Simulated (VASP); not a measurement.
Wanted: the native input for a VASP 6.6.1 run.

- Task: single point
- Functional: PBE
- Potentials or basis: VASP PAW PBE potentials, release 64 (Se, Ta_pv)
- Cutoff: 400 eV
- k mesh: 12 × 12 × 1
- Occupations: gaussian, width 0.05 eV
- Spin: no spin polarisation
- Dipole correction: yes
- Further INCAR settings: ALGO = Normal; EDIFF = 1e-06; NBANDS = 18; NELMDL = -8

The structure of TaSe2 lies in POSCAR:

```
TaSe2
1.0
    3.4711798160      0.0000000000      0.0000000000
   -1.7355899080      3.0061299010      0.0000000000
    0.0000000000      0.0000000000     19.3520935060
Se Ta
2 1
Direct
    0.3333333333      0.6666666667      0.4133919670
    0.3333333333      0.6666666667      0.5866080330
    0.6666666667      0.3333333333      0.5000000000
```

One way to write it, as run:

INCAR

```
PREC = Accurate
ENCUT = 400
EDIFF = 1E-6
ISMEAR = 0
SIGMA = 0.05
LREAL = False
LASPH = True
NELM = 120
ALGO = Normal
ISIF = 2
LWAVE = False
LCHARG = False
LDIPOL = True
IDIPOL = 3
DIPOL = 0.5 0.5 0.500
GGA = PE
NBANDS = 18
GGA_COMPAT = False
NELMDL = -8
```

KPOINTS

```
Automatic mesh
0
Gamma
  12 12 1
```

Potentials or basis: VASP PAW PBE potentials, release 64 (Se, Ta_pv).

Launch:

```console
$ cat potpaw_PBE.64/Se/POTCAR potpaw_PBE.64/Ta_pv/POTCAR > POTCAR
$ mpirun -np 1 vasp_std > vasp.out
```

It gave:

```json
{
 "Largest force": "0.029 eV/Å"
}
```

It took 110 s on 1 thread of Intel(R) Xeon(R) Platinum 8259CL CPU @ 2.50GHz (Skylake/Cascade Lake), with other jobs on the host, peak memory 0.25 GiB.
